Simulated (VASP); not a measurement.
CsCl: single point with PBE

The system is CsCl.

```xyz
2
Lattice="0.0000 3.5021 3.5021 3.5021 0.0000 3.5021 3.5021 3.5021 0.0000" Properties=species:S:1:pos:R:3 pbc="T T T"
Cs    0.0000    0.0000    0.0000
Cl    3.5021    3.5021    3.5021
```

```
Program             : VASP 6.6.1
Task                : single point
Functional          : PBE
Potentials or basis : VASP PAW PBE potentials, release 64 (Cs_sv, Cl)
Cutoff              : 500 eV
k mesh              : 4 × 4 × 4
Occupations         : gaussian, width 0.01 eV
Spin                : no spin polarisation
```

* Pressure: 0.4 GPa
* Band gap on the k mesh: 4.92 eV (least direct gap 4.93 eV)

Levels at points of the mesh, in eV from the valence-band top:
| k point | band 6 | band 7 | band 8 | band 9 | band 10 | band 11 |
| --- | --- | --- | --- | --- | --- | --- |
| (0.00, 0.00, 0.00) | -0.02 | -0.02 | -0.02 | 4.92 | 7.03 | 7.03 |
| (0.50, 0.00, 0.00) | -0.64 | -0.37 | -0.37 | 6.95 | 7.81 | 8.71 |
| (0.50, 0.50, 0.00) | -0.01 | 0.00 | 0.00 | 5.51 | 7.35 | 8.94 |

Wall time 12 s on 1 thread of Intel(R) Xeon(R) Platinum 8259CL CPU @ 2.50GHz (Skylake/Cascade Lake) (shared host), peak memory 0.2 GiB.

Caveat: spin-orbit coupling is left out, which moves the levels of the heavy elements. A k mesh can miss the band edges.
